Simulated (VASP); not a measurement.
# Al2InAs3 (I-4m2) in VASP: a series of runs, part 2 of 3

VASP 6.6.1. Earlier steps stand in the parts before.

## Step 3: Single point, PBE

This run uses another cell than the first one, of 25.30 Å³/atom.

File INCAR:

```
SYSTEM = Al2InAs3
PREC = Accurate
ENCUT = 520
EDIFF = 1E-6
ISMEAR = 0
SIGMA = 0.1
LREAL = .FALSE.
LASPH = .TRUE.
NELM = 100
ALGO = Normal
ISIF = 2
LWAVE = .FALSE.
LCHARG = .FALSE.
GGA = PE
NBANDS = 26
```

File KPOINTS:

```
regular mesh
0
G
  6 6 6
  0 0 0
```

File POSCAR:

```
Al2InAs3
1.0
   -2.0753398247      2.0753398247      8.8125309494
    2.0753398247     -2.0753398247      8.8125309494
    2.0753398247      2.0753398247     -8.8125309494
Al In As
2 1 3
Direct
    0.8293413649      0.8293413649      0.0000000000
    0.1706586351      0.1706586351      0.0000000000
    0.5000000000      0.5000000000      0.0000000000
    0.4073136538      0.9073136538      0.5000000000
    0.0926863462      0.5926863462      0.5000000000
    0.7500000000      0.2500000000      0.5000000000
```

Potentials or basis: VASP PAW PBE potentials, release 64 (Al, In_d, As).

Launch:

```console
> cat potpaw_PBE.64/Al/POTCAR potpaw_PBE.64/In_d/POTCAR potpaw_PBE.64/As/POTCAR > POTCAR
> mpirun -np 1 vasp_std > vasp.out
```

OUTCAR:

```text
SYSTEM = Al2InAs3
   PREC = Accurate
   ENCUT = 520
   EDIFF = 1E-6
   ISMEAR = 0
   LREAL = .FALSE.
   LASPH = .TRUE.
   NELM = 100
   ISIF = 2
   GGA = PE

 ion  position               nearest neighbor table
   1  0.829  0.829  0.000-   4 2.49   4 2.49   6 2.50   6 2.50
   2  0.171  0.171  0.000-   5 2.49   5 2.49   6 2.50   6 2.50
   3  0.500  0.500  0.000-   5 2.64   4 2.64   5 2.64   4 2.64
   4  0.407  0.907  0.500-   1 2.49   1 2.49   3 2.64   3 2.64
   5  0.093  0.593  0.500-   2 2.49   2 2.49   3 2.64   3 2.64
   6  0.750  0.250  0.500-   2 2.50   1 2.50   1 2.50   2 2.50

  LATTYP: Found a body centered tetragonal cell.
 ALAT       =     4.1506796494
 C/A-ratio  =     4.2463074454

  Lattice vectors:

 A1 = (  -2.0753398247,   2.0753398247,   8.8125309494)
 A2 = (   2.0753398247,  -2.0753398247,   8.8125309494)
 A3 = (   2.0753398247,   2.0753398247,  -8.8125309494)

Analysis of symmetry for initial positions (statically):
=====================================================================
 Subroutine PRICEL returns:
 Original cell was already a primitive cell.

 Routine SETGRP: Setting up the symmetry group for a
 body centered tetragonal supercell.

 Subroutine GETGRP returns: Found  8 space group operations
 (whereof  8 operations were pure point group operations)
 out of a pool of 16 trial point group operations.

The static configuration has the point symmetry D_2d.

Analysis of symmetry for dynamics (positions and initial velocities):
=====================================================================
 Subroutine PRICEL returns:
 Original cell was already a primitive cell.

 Routine SETGRP: Setting up the symmetry group for a
 body centered tetragonal supercell.

 Subroutine GETGRP returns: Found  8 space group operations
 (whereof  8 operations were pure point group operations)
 out of a pool of 16 trial point group operations.

The dynamic configuration has the point symmetry D_2d.

 Subroutine INISYM returns: Found  8 space group operations
 (whereof  8 operations are pure point group operations),
 and found     1 'primitive' translations

----------------------------------------------------------------------------------------

                                     Primitive cell

  volume of cell :     151.8235

  direct lattice vectors                    reciprocal lattice vectors
    -2.075339825  2.075339825  8.812530949     0.000000000  0.240924399  0.056737389
     2.075339825 -2.075339825  8.812530949     0.240924399  0.000000000  0.056737389
     2.075339825  2.075339825 -8.812530949     0.240924399  0.240924399  0.000000000

  length of vectors
     9.288421422  9.288421422  9.288421422     0.247515045  0.247515045  0.340718553

  position of ions in fractional coordinates (direct lattice)
     0.829341365  0.829341365  0.000000000
     0.170658635  0.170658635  0.000000000
     0.500000000  0.500000000  0.000000000
     0.407313654  0.907313654  0.500000000
     0.092686346  0.592686346  0.500000000
     0.750000000  0.250000000  0.500000000

  ion indices of the primitive-cell ions
   primitive index   ion index
                 1           1
                 2           2
                 3           3
                 4           4
                 5           5
                 6           6

----------------------------------------------------------------------------------------
[... 26 lines left out ...]
            Coordinates               Weight
  0.000000  0.000000  0.000000      1.000000
  0.166667  0.000000 -0.000000      8.000000
  0.333333  0.000000 -0.000000      8.000000
  0.500000 -0.000000  0.000000      4.000000
  0.166667  0.166667 -0.000000      8.000000
  0.333333  0.166667 -0.000000     16.000000
[... 16 lines left out ...]
 -0.333333 -0.333333  0.166667      8.000000
 -0.166667 -0.333333  0.166667      8.000000
 [... further k-points ...]
   k-points           NKPTS =     30   k-points in BZ     NKDIM =     30   number of bands    NBANDS=     26
   number of dos      NEDOS =    301   number of ions     NIONS =      6
   total plane-waves  NPLWV = 343000
   dimension x,y,z NGX =    70 NGY =   70 NGZ =   70
   dimension x,y,z NGXF=   140 NGYF=  140 NGZF=  140
   ions per type =               2   1   3
   NGX,Y,Z   is equivalent  to a cutoff of  12.53, 12.53, 12.53 a.u.
   NGXF,Y,Z  is equivalent  to a cutoff of  25.06, 25.06, 25.06 a.u.
 SYSTEM =  Al2InAs3
   PREC   = accura    normal or accurate (medium, high low for compatibility)
   ISTART =      0    job   : 0-new  1-cont  2-samecut
   ICHARG =      2    charge: 1-file 2-atom 10-const
   ISPIN  =      1    spin polarized calculation?
   LNONCOLLINEAR =      F non collinear calculations
   LSORBIT =      F    spin-orbit coupling
   LASPH  =      T    aspherical Exc in radial PAW
   ENCUT  =  520.0 eV  38.22 Ry    6.18 a.u.  17.27 17.27 17.27*2*pi/ulx,y,z
   NELM   =    100;   NELMIN=  2; NELMDL= -5     # of ELM steps
   EDIFF  = 0.1E-05   stopping-criterion for ELM
   LREAL  =      F    real-space projection
   EDIFFG = 0.1E-04   stopping-criterion for IOM
   NSW    =      0    number of steps for IOM
   IBRION =     -1    ionic relax: 0-MD 1-quasi-New 2-CG
   NFREE  =      0    steps in history (QN), initial steepest desc. (CG)
   ISIF   =      2    stress and relaxation
   ISYM   =      2    0-nonsym 1-usesym 2-fastsym
   POTIM  = 0.5000    time-step for ionic-motion
   TEBEG  =    0.0;   TEEND  =   0.0 temperature during run
   PSTRESS=    0.0 pullay stress
   NELECT =      34.0000    total number of electrons
   NUPDOWN=      -1.0000    fix difference up-down
   EMIN   =  10.00;   EMAX   =-10.00  energy-range for DOS
   EFERMI =   0.00;   METHOD = LEGACY
   ISMEAR =     0;   SIGMA  =   0.10  broadening in eV -4-tet -1-fermi 0-gaus
   EFERMI_NEDOS =   21; number of points for ismear=-14 and -15
   IALGO  =     38    algorithm
   IMIX   =      4    mixing-type and parameters
     AMIX     =   0.40;   BMIX     =  1.00
     AMIX_MAG =   1.60;   BMIX_MAG =  1.00
  volume/ion in A,a.u.               =      25.30       170.76
  Fermi-wavevector in a.u.,A,eV,Ry     =   0.994157  1.878683 13.447280  0.988347
  Thomas-Fermi vector in A             =   2.126088
   LORBIT       =      0    0 simple, 1 ext, 2 COOP (PROOUT), +10 PAW based schemes
   GGA     = PE    functional components
   LHFCALC =     F    Hartree Fock is set to
   AEXX    =    0.0000 exact exchange contribution
   IVDW    =     0    specifies the selected vdW correction
   LEPSILON=     F    determine dielectric tensor
   LRPA    =     F    only Hartree local field effects (RPA)
 non-spin polarized calculation
 Gauss-broadening in eV      SIGMA  =   0.10
  energy-cutoff  :      520.00
  volume of cell :      151.82
 maximum number of plane-waves:      4104
 NGX is ok and might be reduce to    70

 number of electron      34.0000004 magnetization

 Free energy of the ion-electron system (eV)
  ---------------------------------------------------
  ext. energy  EPLUGINS =         0.00000000
  ---------------------------------------------------
  free energy    TOTEN  =       -26.39409759 eV

  energy without entropy =      -26.39409759  energy(sigma->0) =      -26.39409759

 E-fermi :   4.2546     XC(G=0):  -8.9115

 val. band max:        3.8336607743   @ k =   0.0000   0.0000   0.0000
 cond. band min:       4.6903933952   @ k =   0.0000   0.0000   0.0000
 fundamental gap:      0.8567326209
 Fermi energy:         4.2546228152

 k-point     1 :       0.0000    0.0000    0.0000
  band No.  band energies     occupation
      1     -10.4006      2.00000
      2     -10.2609      2.00000
      3     -10.2609      2.00000
      4     -10.1983      2.00000
      5     -10.1895      2.00000
      6      -7.8582      2.00000
[... 685 lines left out ...]
     25       8.4235      0.00000
     26       9.4179      0.00000

 [... further k-points ...]
[... 5 lines left out ...]
  --------------------------------------------------------------------------------------
  -------------------------------------------------------------------------------------
  Total        0.1993729      0.1993729      0.1908454      0.0000000      0.0000000      0.0000000
  in kB        2.1039604      2.1039604      2.0139706      0.0000000      0.0000000      0.0000000
  external PRESSURE =       2.0739638 kB  Pullay stress =       0.0000000 kB

 VOLUME and BASIS-vectors are now :
 -----------------------------------------------------------------------------
  energy-cutoff  :      520.00
  volume of cell :      151.82
      direct lattice vectors                 reciprocal lattice vectors
    -2.075339825  2.075339825  8.812530949     0.000000000  0.240924399  0.056737389
     2.075339825 -2.075339825  8.812530949     0.240924399  0.000000000  0.056737389
     2.075339825  2.075339825 -8.812530949     0.240924399  0.240924399  0.000000000

 POSITION                                       TOTAL-FORCE (eV/Angst)
 -----------------------------------------------------------------------------------
      0.00000      0.00000     14.61719         0.000000      0.000000     -0.001604
      0.00000      0.00000      3.00787         0.000000      0.000000      0.001604
      0.00000      0.00000      8.81253         0.000000      0.000000     -0.000000
      2.07534      0.00000      7.17893        -0.000000     -0.000000     -0.004305
      2.07534      0.00000      1.63360        -0.000000     -0.000000      0.004305
      0.00000      2.07534      4.40627         0.000000      0.000000     -0.000000
 -----------------------------------------------------------------------------------
    total drift:                               -0.000000      0.000000      0.000000

  FREE ENERGIE OF THE ION-ELECTRON SYSTEM (eV)
  ---------------------------------------------------
  free  energy   TOTEN  =       -26.3940975921 eV

  energy  without entropy=      -26.3940975921  energy(sigma->0) =      -26.39409759
```

stdout:

```text
POSCAR found type information on POSCAR AlInAs
 POSCAR found :  3 types and       6 ions
 scaLAPACK will be used
 LDA part: xc-table for (Slater+PW92), standard interpolation
 POSCAR, INCAR and KPOINTS ok, starting setup
 FFT: planning ... GRIDC
 FFT: planning ... GRID_SOFT
 FFT: planning ... GRID
 WAVECAR not read
 entering main loop
```

Run time: 5.4 min. Hardware: 1 thread of AMD EPYC 9R45 (Zen 5), shared host; peak memory 0.71 GiB.

What came out:

```
Free energy            : -26.3941 eV
Pressure               : 0.2 GPa
Largest force          : 0.004 eV/Å
Band gap on the k mesh : 0.86 eV
```

Forces on the atoms (eV/Å):
```
Al   0.000  0.000 -0.002
Al   0.000  0.000  0.002
In   0.000  0.000  0.000
As   0.000  0.000 -0.004
As   0.000  0.000  0.004
As   0.000  0.000  0.000
```

Levels at points of the mesh, in eV from the valence-band top:
| k point | band 14 | band 15 | band 16 | band 17 | band 18 | band 19 | band 20 | band 21 |
| --- | --- | --- | --- | --- | --- | --- | --- | --- |
| (0.00, 0.00, 0.00) | -1.65 | -0.18 | 0.00 | 0.00 | 0.86 | 1.67 | 2.08 | 2.66 |
| (0.50, 0.00, 0.00) | -1.21 | -1.19 | -0.89 | -0.48 | 1.48 | 2.60 | 2.82 | 4.21 |
| (0.50, 0.50, 0.00) | -2.64 | -2.61 | -2.16 | -2.15 | 1.48 | 2.01 | 3.06 | 3.16 |
| (0.50, 0.50, 0.50) | -1.04 | -1.04 | -0.55 | -0.55 | 1.46 | 2.07 | 2.79 | 3.03 |

Caveat: spin-orbit coupling is left out, which moves the levels of the heavy elements. A k mesh can miss the band edges.

## Step 4: Relaxation of cell and atoms, PBE

File INCAR:

```
PREC = Accurate
ENCUT = 600
EDIFF = 1E-6
ISMEAR = 0
SIGMA = 0.1
LREAL = F
LASPH = T
NELM = 80
ALGO = Normal
ISIF = 3
LWAVE = F
LCHARG = F
GGA = PE
IBRION = 2
NSW = 90
EDIFFG = -0.04
```

File KPOINTS:

```
Automatic mesh
0
Gamma
  6 6 6
```

File POSCAR:

```
Al2InAs3
1.0
   -1.9629459000      1.9629459000      8.3280741300
    1.9629459000     -1.9629459000      8.3280741300
    1.9629459000      1.9629459000     -8.3280741300
Al In As
2 1 3
Direct
    0.8333333300      0.8333333300      0.0000000000
    0.1666666700      0.1666666700      0.0000000000
    0.5000000000      0.5000000000      0.0000000000
    0.4166666700      0.9166666700      0.5000000000
    0.0833333300      0.5833333300      0.5000000000
    0.7500000000      0.2500000000      0.5000000000
```

Launch:

```console
> cat potpaw_PBE.64/Al/POTCAR potpaw_PBE.64/In_d/POTCAR potpaw_PBE.64/As/POTCAR > POTCAR
> mpirun -np 1 vasp_std > vasp.out
```

Wall time 26 min (1 thread of AMD EPYC 9R45 (Zen 5), shared host); peak memory 0.8 GiB.

Results (log left out):

```yaml
Free_energy: -26.3928 eV
Relaxed_volume: 25.38 Å³/atom
Relaxed_cell: a = 9.299 Å, b = 9.299 Å, c = 9.299 Å, α = 154.19°, β = 154.19°, γ = 36.83°
Space_group_after_relaxing_to_0.1_Å: I-4m2 (No. 119)
Energy_gained_by_relaxing: 227.0 meV/atom
Ionic_steps: 9
Pressure_after_relaxing: 0.0 GPa
Largest_force_after_relaxing: 0.010 eV/Å
Band_gap_on_the_k_mesh: 0.84 eV
```

Forces in eV/Å, atoms in the order of the input:
```
Al   0.000  0.000  0.010
Al   0.000  0.000 -0.010
In   0.000  0.000  0.000
As   0.000  0.000  0.002
As   0.000  0.000 -0.002
As   0.000  0.000  0.000
```

The path:
| step | energy change (eV) | largest force (eV/Å) | pressure (GPa) | volume (Å³) |
| --- | --- | --- | --- | --- |
| 1 | 0.0000 | 2.3298 | 16.47 | 128.36 |
| 2 | -0.8833 | 0.4630 | -5.79 | 173.69 |
| 3 | -1.2764 | 0.6228 | -0.56 | 154.45 |
| 4 | -1.2763 | 0.6445 | -0.36 | 153.89 |
| 5 | -1.3193 | 0.4130 | -0.08 | 152.90 |
| 6 | -1.3548 | 0.2218 | 0.62 | 150.82 |
| 7 | -1.3606 | 0.0543 | -0.34 | 153.20 |
| 8 | -1.3613 | 0.0599 | -0.11 | 152.61 |
| 9 | -1.3618 | 0.0104 | 0.03 | 152.25 |

Final structure:
```
Al In As
1.0
    -2.07703    2.07703    8.82304
     2.07703   -2.07703    8.82304
     2.07703    2.07703   -8.82304
Al In As
2 1 3
Direct
  0.82926 0.82926 0.00000
  0.17074 0.17074 0.00000
  0.50000 0.50000 0.00000
  0.40725 0.90726 0.50000
  0.09274 0.59275 0.50000
  0.75000 0.25000 0.50000
```

Levels at points of the mesh, in eV from the valence-band top:
```
           k point  band 14  band 15  band 16  band 17  band 18  band 19  band 20  band 21
(0.00, 0.00, 0.00)    -1.64    -0.18     0.00     0.00     0.84     1.67     2.08     2.66
(0.50, 0.00, 0.00)    -1.22    -1.19    -0.89    -0.47     1.47     2.60     2.81     4.20
(0.50, 0.50, 0.00)    -2.63    -2.61    -2.15    -2.14     1.49     2.01     3.06     3.16
(0.50, 0.50, 0.50)    -1.03    -1.03    -0.55    -0.55     1.46     2.07     2.78     3.02
```

Caveat: the volume moved by over 15 % at a fixed basis, so the end points are rough; spin-orbit coupling is left out, which moves the levels of the heavy elements.

[end of part 2 of 3]
